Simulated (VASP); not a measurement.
# GaN (l.b) in VASP: single point with LDA

Aim: the single point of GaN (l.b) with LDA.

Everything below comes from runs of VASP 6.6.1. Logs are shortened: lines on timing, memory, paths and dates and some standing lists are left out, and cuts for length are marked.

### 1 The cell of the first run

The cell holds a slab with vacuum, 2 atoms: a = 3.170 Å, b = 3.170 Å, c = 21.200 Å, α = 90.00°, β = 90.00°, γ = 120.00°.

### 2 Single point, LDA

The input, INCAR:

```
PREC = Accurate
ENCUT = 520
EDIFF = 1E-6
ISMEAR = 0
SIGMA = 0.04
LREAL = False
LASPH = True
NELM = 120
ALGO = Normal
ISIF = 2
LWAVE = False
LCHARG = True
LDIPOL = True
IDIPOL = 3
DIPOL = 0.5 0.5 0.652
LELF = True
LVHAR = True
LVACPOTAV = True
NBANDS = 16
GGA_COMPAT = False
NELMDL = -8
```

The input, KPOINTS:

```
Automatic mesh
0
Gamma
  12 12 1
```

The input, POSCAR:

```
GaN
1.0
    3.1696752300      0.0000000000      0.0000000000
   -1.5848376150      2.7450192710      0.0000000000
    0.0000000000      0.0000000000     21.2000000000
Ga N
1 1
Direct
    0.3333333333      0.6666666667      0.6518474505
    0.0000000000      0.0000000000      0.6525333348
```

Potentials or basis: VASP PAW LDA potentials, release 64 (Ga_d, N).

Launch:

```
> cat potpaw_LDA.64/Ga_d/POTCAR potpaw_LDA.64/N/POTCAR > POTCAR
> mpirun -np 1 vasp_std > vasp.out
```

OUTCAR:

```text
PREC = Accurate
   ENCUT = 520
   EDIFF = 1E-6
   ISMEAR = 0
   LREAL = False
   LASPH = True
   NELM = 120
   ISIF = 2
   NELMDL = -8

 ion  position               nearest neighbor table
   1  0.333  0.667  0.652-   2 1.83   2 1.83   2 1.83
   2  0.000  0.000  0.653-   1 1.83   1 1.83   1 1.83

  LATTYP: Found a hexagonal cell.
 ALAT       =     3.1696752300
 C/A-ratio  =     6.6883823930

  Lattice vectors:

 A1 = (   3.1696752300,   0.0000000000,   0.0000000000)
 A2 = (  -1.5848376150,   2.7450192710,   0.0000000000)
 A3 = (   0.0000000000,   0.0000000000,  21.2000000000)

Analysis of symmetry for initial positions (statically):
=====================================================================
 Subroutine PRICEL returns:
 Original cell was already a primitive cell.

 Routine SETGRP: Setting up the symmetry group for a
 hexagonal supercell.

 Subroutine GETGRP returns: Found  6 space group operations
 (whereof  6 operations were pure point group operations)
 out of a pool of 24 trial point group operations.

The static configuration has the point symmetry C_3v.

Analysis of symmetry for dynamics (positions and initial velocities):
=====================================================================
 Subroutine PRICEL returns:
 Original cell was already a primitive cell.

 Routine SETGRP: Setting up the symmetry group for a
 hexagonal supercell.

 Subroutine GETGRP returns: Found  6 space group operations
 (whereof  6 operations were pure point group operations)
 out of a pool of 24 trial point group operations.

The dynamic configuration has the point symmetry C_3v.

 Subroutine INISYM returns: Found  6 space group operations
 (whereof  6 operations are pure point group operations),
 and found     1 'primitive' translations

----------------------------------------------------------------------------------------

                                     Primitive cell

  volume of cell :     184.4574

  direct lattice vectors                    reciprocal lattice vectors
     3.169675230  0.000000000  0.000000000     0.315489736  0.182148084  0.000000000
    -1.584837615  2.745019271  0.000000000     0.000000000  0.364296167  0.000000000
     0.000000000  0.000000000 21.200000000     0.000000000  0.000000000  0.047169811

  length of vectors
     3.169675230  3.169675230 21.200000000     0.364296167  0.364296167  0.047169811

  position of ions in fractional coordinates (direct lattice)
     0.333333333  0.666666667  0.651847450
     0.000000000  0.000000000  0.652533335

  ion indices of the primitive-cell ions
   primitive index   ion index
                 1           1
                 2           2

----------------------------------------------------------------------------------------

 KPOINTS: Automatic mesh

Automatic generation of k-mesh.
 Grid dimensions read from file:
 generate k-points for:   12   12    1

 Generating k-lattice:

  Cartesian coordinates                     Fractional coordinates (reciprocal lattice)
     0.026290811  0.015179007  0.000000000     0.083333333 -0.000000000  0.000000000
     0.000000000  0.030358014  0.000000000     0.000000000  0.083333333  0.000000000
     0.000000000  0.000000000  0.047169811     0.000000000  0.000000000  1.000000000

  Length of vectors
     0.030358014  0.030358014  0.047169811

  Shift w.r.t. Gamma in fractional coordinates (k-lattice)
     0.000000000  0.000000000  0.000000000

 Subroutine IBZKPT returns following result:
 ===========================================

 Found     19 irreducible k-points:

 Following reciprocal coordinates:
            Coordinates               Weight
  0.000000  0.000000  0.000000      1.000000
  0.083333  0.000000  0.000000      6.000000
  0.166667  0.000000  0.000000      6.000000
  0.250000 -0.000000  0.000000      6.000000
  0.333333 -0.000000  0.000000      6.000000
  0.416667 -0.000000  0.000000      6.000000
[... 11 lines left out ...]
  0.333333  0.250000  0.000000     12.000000
  0.333333  0.333333  0.000000      2.000000
   k-points           NKPTS =     19   k-points in BZ     NKDIM =     19   number of bands    NBANDS=     16
   number of dos      NEDOS =    301   number of ions     NIONS =      2
   total plane-waves  NPLWV =  92160
   dimension x,y,z NGX =    24 NGY =   24 NGZ =  160
   dimension x,y,z NGXF=    48 NGYF=   48 NGZF=  320
   ions per type =               1   1
   NGX,Y,Z   is equivalent  to a cutoff of  12.59, 12.59, 12.55 a.u.
   NGXF,Y,Z  is equivalent  to a cutoff of  25.18, 25.18, 25.09 a.u.
 SYSTEM =  unknown system
   PREC   = accura    normal or accurate (medium, high low for compatibility)
   ISTART =      0    job   : 0-new  1-cont  2-samecut
   ICHARG =      2    charge: 1-file 2-atom 10-const
   ISPIN  =      1    spin polarized calculation?
   LNONCOLLINEAR =      F non collinear calculations
   LSORBIT =      F    spin-orbit coupling
   LASPH  =      T    aspherical Exc in radial PAW
   ENCUT  =  520.0 eV  38.22 Ry    6.18 a.u.   5.89  5.89 39.42*2*pi/ulx,y,z
   NELM   =    120;   NELMIN=  2; NELMDL= -8     # of ELM steps
   EDIFF  = 0.1E-05   stopping-criterion for ELM
   LREAL  =      F    real-space projection
   EDIFFG = 0.1E-04   stopping-criterion for IOM
   NSW    =      0    number of steps for IOM
   IBRION =     -1    ionic relax: 0-MD 1-quasi-New 2-CG
   NFREE  =      0    steps in history (QN), initial steepest desc. (CG)
   ISIF   =      2    stress and relaxation
   ISYM   =      2    0-nonsym 1-usesym 2-fastsym
   POTIM  = 0.5000    time-step for ionic-motion
   TEBEG  =    0.0;   TEEND  =   0.0 temperature during run
   PSTRESS=    0.0 pullay stress
   NELECT =      18.0000    total number of electrons
   NUPDOWN=      -1.0000    fix difference up-down
   EMIN   =  10.00;   EMAX   =-10.00  energy-range for DOS
   EFERMI =   0.00;   METHOD = LEGACY
   ISMEAR =     0;   SIGMA  =   0.04  broadening in eV -4-tet -1-fermi 0-gaus
   EFERMI_NEDOS =   21; number of points for ismear=-14 and -15
   IALGO  =     38    algorithm
   IMIX   =      4    mixing-type and parameters
     AMIX     =   0.40;   BMIX     =  1.00
     AMIX_MAG =   1.60;   BMIX_MAG =  1.00
  volume/ion in A,a.u.               =      92.23       622.39
  Fermi-wavevector in a.u.,A,eV,Ry     =   0.753703  1.424292  7.729040  0.568068
  Thomas-Fermi vector in A             =   1.851203
   LORBIT       =      0    0 simple, 1 ext, 2 COOP (PROOUT), +10 PAW based schemes
   GGA     = CA    functional components
   LHFCALC =     F    Hartree Fock is set to
   AEXX    =    0.0000 exact exchange contribution
   IVDW    =     0    specifies the selected vdW correction
   LEPSILON=     F    determine dielectric tensor
   LRPA    =     F    only Hartree local field effects (RPA)
 non-spin polarized calculation
 Gauss-broadening in eV      SIGMA  =   0.04
  energy-cutoff  :      520.00
  volume of cell :      184.46
 maximum number of plane-waves:      5000
 NGX is ok and might be reduce to    24
   NGX = 11   NGY = 11   NGZ = 79

 dipolmoment           0.000000      0.000000     -0.000001 electrons x Angstroem

 number of electron      18.0000011 magnetization

 dipolmoment           0.000000      0.000000      0.004304 electrons x Angstroem

 Free energy of the ion-electron system (eV)
  ---------------------------------------------------
  ext. energy  EPLUGINS =         0.00000000
  ---------------------------------------------------
  free energy    TOTEN  =       -12.94247369 eV

  energy without entropy =      -12.94247369  energy(sigma->0) =      -12.94247369

 E-fermi :  -4.1255     XC(G=0):  -2.1717

 val. band max:       -4.3591734871   @ k =   0.3333   0.3333   0.0000
 cond. band min:      -1.9784753537   @ k =   0.0000   0.0000   0.0000
 fundamental gap:      2.3806981334
 Fermi energy:        -4.1254586873

 k-point     1 :       0.0000    0.0000    0.0000
  band No.  band energies     occupation
      1     -19.7160      2.00000
      2     -17.8305      2.00000
      3     -17.8305      2.00000
      4     -17.5200      2.00000
      5     -17.5200      2.00000
      6     -16.7866      2.00000
[... 8 lines left out ...]
     15       2.9780      0.00000
     16       3.3469      0.00000

 k-point     2 :       0.0833    0.0000    0.0000
  band No.  band energies     occupation
      1     -19.6594      2.00000
      2     -17.8323      2.00000
      3     -17.8088      2.00000
      4     -17.5297      2.00000
      5     -17.5214      2.00000
      6     -16.7492      2.00000
[... 8 lines left out ...]
     15       3.1358      0.00000
     16       3.4193      0.00000

 k-point     3 :       0.1667    0.0000    0.0000
  band No.  band energies     occupation
      1     -19.5097      2.00000
      2     -17.8296      2.00000
      3     -17.7487      2.00000
      4     -17.5559      2.00000
      5     -17.5252      2.00000
      6     -16.6297      2.00000
[... 8 lines left out ...]
     15       3.5743      0.00000
     16       3.6313      0.00000

 k-point     4 :       0.2500   -0.0000    0.0000
  band No.  band energies     occupation
      1     -19.3235      2.00000
      2     -17.8065      2.00000
      3     -17.6641      2.00000
      4     -17.5906      2.00000
      5     -17.5303      2.00000
      6     -16.4075      2.00000
[... 8 lines left out ...]
     15       4.0161      0.00000
     16       4.0771      0.00000
[... 229 lines left out ...]
 k-point    17 :       0.2500    0.2500    0.0000
  band No.  band energies     occupation
      1     -19.0194      2.00000
      2     -17.7709      2.00000
      3     -17.6361      2.00000
      4     -17.5623      2.00000
      5     -17.5057      2.00000
      6     -15.5029      2.00000
[... 8 lines left out ...]
     15       5.5469      0.00000
     16       5.6337      0.00000

 k-point    18 :       0.3333    0.2500    0.0000
  band No.  band energies     occupation
      1     -18.9739      2.00000
      2     -17.7555      2.00000
      3     -17.6402      2.00000
      4     -17.5719      2.00000
      5     -17.4942      2.00000
      6     -15.2158      2.00000
[... 8 lines left out ...]
     15       6.4897      0.00000
     16       6.5521      0.00000

 k-point    19 :       0.3333    0.3333    0.0000
  band No.  band energies     occupation
      1     -18.9535      2.00000
      2     -17.7568      2.00000
      3     -17.6373      2.00000
      4     -17.5798      2.00000
      5     -17.4947      2.00000
      6     -15.0972      2.00000
[... 8 lines left out ...]
     15       7.1881      0.00000
     16       7.6408      0.00000

------------------------ aborting loop because EDIFF is reached ----------------------------------------

  FORCE on cell =-STRESS in cart. coord.  units (eV):
  Direction    XX          YY          ZZ          XY          YZ          ZX
  --------------------------------------------------------------------------------------
  -------------------------------------------------------------------------------------
  Total       -0.3589734     -0.3589734     -0.0148835      0.0000000      0.0000000      0.0000000
  in kB       -3.1180050     -3.1180050     -0.1292766      0.0000000      0.0000000      0.0000000
  external PRESSURE =      -2.1217622 kB  Pullay stress =       0.0000000 kB

 VOLUME and BASIS-vectors are now :
 -----------------------------------------------------------------------------
  energy-cutoff  :      520.00
  volume of cell :      184.46
      direct lattice vectors                 reciprocal lattice vectors
     3.169675230  0.000000000  0.000000000     0.315489736  0.182148084  0.000000000
    -1.584837615  2.745019271  0.000000000     0.000000000  0.364296167  0.000000000
     0.000000000  0.000000000 21.200000000     0.000000000  0.000000000  0.047169811

 POSITION                                       TOTAL-FORCE (eV/Angst)
 -----------------------------------------------------------------------------------
     -0.00000      1.83001     13.81917         0.000000     -0.000000      0.060635
      0.00000      0.00000     13.83371        -0.000000      0.000000     -0.060635
 -----------------------------------------------------------------------------------
    total drift:                               -0.000006      0.000004     -0.000488

  FREE ENERGIE OF THE ION-ELECTRON SYSTEM (eV)
  ---------------------------------------------------
  free  energy   TOTEN  =       -12.9424736904 eV

  energy  without entropy=      -12.9424736904  energy(sigma->0) =      -12.94247369

 vacuum level on the upper side and lower side of the slab         1.325         1.235
```

Run time: 53 s. Hardware: 1 thread of Intel Xeon 6975P-C (Granite Rapids), shared host; peak memory 0.25 GiB.

Results:

```yaml
Free_energy: -12.9425 eV
Largest_force: 0.061 eV/Å
Band_gap_on_the_k_mesh: 2.38 eV, indirect (least direct gap 2.63 eV)
```

Forces in eV/Å, atoms in the order of the input:
```
Ga   0.000  0.000  0.061
N    0.000  0.000 -0.061
```
